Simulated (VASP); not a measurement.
Set up this calculation in VASP 6.6.1, as the native input.

```yaml
Task: single point
Functional: PBEsol
Potentials_or_basis: VASP PAW PBE potentials, release 64 (Sn_d, O)
Cutoff: 520 eV
k_mesh: 10 × 10 × 10
Occupations: gaussian, width 0.05 eV
Spin: no spin polarisation
Dipole_correction: no
Further_INCAR_settings: ALGO = Normal; EDIFF = 1e-06; NBANDS = 20
```

The structure of SnO2 lies in POSCAR:

```
SnO2
1.0
    0.0000000000      2.5425519447      2.5425519447
    2.5425519447      0.0000000000      2.5425519447
    2.5425519447      2.5425519447      0.0000000000
Sn O
1 2
Direct
    0.0000000000      0.0000000000      0.0000000000
    0.2500000000      0.2500000000      0.2500000000
    0.7500000000      0.7500000000      0.7500000000
```

One way to write it, as run:

INCAR

```
PREC = Accurate
ENCUT = 520
EDIFF = 1E-6
ISMEAR = 0
SIGMA = 0.05
LREAL = False
LASPH = True
NELM = 80
ALGO = Normal
ISIF = 2
LWAVE = False
LCHARG = True
GGA = PS
LELF = True
LVHAR = True
NBANDS = 20
```

KPOINTS

```
regular mesh
0
Gamma
  10 10 10
```

Potentials or basis: VASP PAW PBE potentials, release 64 (Sn_d, O).

Launch:

```console
$ cat potpaw_PBE.64/Sn_d/POTCAR potpaw_PBE.64/O/POTCAR > POTCAR
$ mpirun -np 1 vasp_std > vasp.out
```

It gave:

```json
{
 "Pressure": "0.4 GPa",
 "Band gap on the k mesh": "0.10 eV (least direct gap 1.49 eV)"
}
```

Caveat: semilocal functionals underestimate gaps, and a narrow one can read as zero; the PAW data sets were made with another functional, which shifts forces and pressure a little; spin-orbit coupling is left out, which moves the levels of the heavy elements.

Wall time 28 s on 1 thread of Intel(R) Xeon(R) Platinum 8559C (Emerald Rapids), with other jobs on the host, peak memory 0.17 GiB.
